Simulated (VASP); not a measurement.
**LiMgOF (an interface model): single point with PBE**

LiMgOF (an interface model):

```
Mg O Li F
1.0
     3.00834    0.00000    0.00000
     0.00000    3.00834    0.00000
     0.00000    0.00000   16.39592
Mg O Li F
4 4 4 4
Direct
  0.00000 0.00000 0.00117
  0.50000 0.50000 0.12962
  0.00000 0.00000 0.25961
  0.50000 0.50000 0.38805
  0.50000 0.50000 0.99943
  0.00000 0.00000 0.12999
  0.50000 0.50000 0.25923
  0.00000 0.00000 0.38979
  0.00000 0.00000 0.51282
  0.50000 0.50000 0.63528
  0.00000 0.00000 0.75394
  0.50000 0.50000 0.87640
  0.50000 0.50000 0.51591
  0.00000 0.00000 0.63448
  0.50000 0.50000 0.75474
  0.00000 0.00000 0.87331
```

```yaml
Program: VASP 6.6.1
Task: single point
Functional: PBE
Potentials_or_basis: VASP PAW PBE potentials, release 64 (Mg, O, Li_sv, F)
Cutoff: 650 eV
k_mesh: 8 × 8 × 2
Occupations: gaussian, width 0.03 eV
Spin: no spin polarisation
Dipole_correction: no
Further_INCAR_settings: ALGO = Normal; EDIFF = 1e-06; NBANDS = 50
```

```yaml
Pressure: -2.5 GPa
Largest_force: 0.035 eV/Å
Band_gap_on_the_k_mesh: 4.83 eV
```

Forces on the atoms (eV/Å):
```
Mg   0.000  0.000  0.016
Mg   0.000  0.000  0.003
Mg   0.000  0.000 -0.003
Mg   0.000  0.000 -0.016
O    0.000  0.000  0.009
O    0.000  0.000 -0.007
O    0.000  0.000  0.007
O    0.000  0.000 -0.009
Li   0.000  0.000  0.010
Li   0.000  0.000  0.005
Li   0.000  0.000 -0.005
Li   0.000  0.000 -0.010
F    0.000  0.000 -0.035
F    0.000  0.000  0.004
F    0.000  0.000 -0.004
F    0.000  0.000  0.035
```

Stress tensor (GPa, compression positive):
```
-3.42  0.00  0.00
 0.00 -3.42  0.00
 0.00  0.00 -0.64
```

Levels at points of the mesh, in eV from the valence-band top:
```csv
k point,band 32,band 33,band 34,band 35,band 36,band 37,band 38,band 39,band 40,band 41
"(0.00, 0.00, 0.00)",-0.35,-0.26,-0.26,0.00,0.00,4.83,5.84,6.20,7.87,8.04
"(0.50, 0.00, 0.00)",-0.72,-0.55,-0.55,-0.37,-0.37,7.56,7.56,8.17,8.17,8.33
"(0.50, 0.50, 0.00)",-1.47,-1.46,-1.46,-0.99,-0.99,9.53,9.53,10.04,10.04,10.37
"(0.00, 0.00, 0.50)",-0.35,-0.26,-0.26,0.00,0.00,4.87,5.58,6.77,7.07,8.86
"(0.50, 0.00, 0.50)",-0.73,-0.55,-0.55,-0.37,-0.37,7.60,7.60,8.01,8.01,8.50
"(0.50, 0.50, 0.50)",-1.47,-1.46,-1.46,-0.99,-0.99,9.53,9.53,10.04,10.04,10.37
```

Run time: 8.4 min on 1 thread of Intel Xeon 8481C, with other jobs on the host, peak memory 0.48 GiB.
